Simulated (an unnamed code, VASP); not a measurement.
## Ag3Os: VASP beside the unnamed code

The input INCAR:

```
PREC = Accurate
ENCUT = 600
EDIFF = 1E-6
ISMEAR = 0
SIGMA = 0.2
LREAL = False
LASPH = True
NELM = 60
ALGO = Normal
ISIF = 3
LWAVE = False
LCHARG = False
GGA = PE
IBRION = 2
NSW = 36
EDIFFG = -0.08
```

Contents of KPOINTS:

```
Automatic mesh
0
Gamma
  6 6 3
```

POSCAR

```
Ag3Os
1.0
    3.7698132200      0.0000000000      0.0000000000
   -1.8849066100      3.2647540200      0.0000000000
    0.0000000000      0.0000000000      7.4811442200
Ag Os
3 1
Direct
    0.6666666700      0.3333333300      0.3081654200
    0.6666666700      0.3333333300      0.6918345800
    0.3333333300      0.6666666700      0.5000000000
    0.6666666700      0.3333333300      0.0000000000
```

Input for the unnamed code:

```yaml
crystal:
  lattice:
    - [3.76981322, 0.0, 0.0]
    - [-1.88490661, 3.26475402, 0.0]
    - [0.0, 0.0, 7.48114422]
  atoms:
    - { symbol: Ag, position: [0.66666667, 0.33333333, 0.30816542] }
    - { symbol: Ag, position: [0.66666667, 0.33333333, 0.69183458] }
    - { symbol: Ag, position: [0.33333333, 0.66666667, 0.5] }
    - { symbol: Os, position: [0.66666667, 0.33333333, 0.0] }
basis:
  ecutwfc: 420
kpoints:
  mp_grid: { grid: [6, 6, 3] }
hamiltonian:
  xc: pbe
scf:
  occupations: { method: gaussian, width: 0.2 }
  lower_state_search: "off"
output:
  forces: true
  stress: true
  eigenvalues: true
relax:
  adjacent_minimum: "off"
  f_tol: 0.08
  max_steps: 16
  cell: { stress_tol: 0.8 }
```

Alike in both runs: task relaxation of cell and atoms; functional PBE; k mesh 6 × 6 × 3; occupations gaussian, width 0.2 eV; no spin polarisation.

```csv
,VASP,unnamed code
version,VASP 6.6.1,unnamed code
potentials or method,"VASP PAW PBE potentials, release 64 (Ag, Os), cutoff 600 eV","scalar-relativistic, plane waves, PAW"
valence electrons in the cell,41,73
```

```csv
,VASP,unnamed code,unnamed code less VASP
"gap on the k mesh at the Fermi level, each at its own relaxed structure (eV)",none,none,-
relaxed volume (Å³/atom),17.39,17.48,+0.094
relaxed cell length with the largest relative difference (Å),10.630,10.677,+0.0468
```

A gap of «none» marks a metal or a gap that the smearing closes. VASP's potentials hold 41 valence electrons a cell and the unnamed code's 73, so a difference there can come from the potentials and not from the codes.

Spin-orbit coupling is off throughout. Noted on VASP's run: the volume moved by over 15 %.

How long it took:

- unnamed code: 68 s of wall time on 1 thread of an Intel Xeon at 2.7 GHz, started by `dft run input.yaml --threads 1 --pin off --max-ram 2560MiB --backend cpu --events-out ev --progress --plain --runs-dir out`.

Each run was timed once on a shared host, so it is rough. The unnamed code's time covers its whole relaxation, of 16 steps. The unnamed code was a development build.
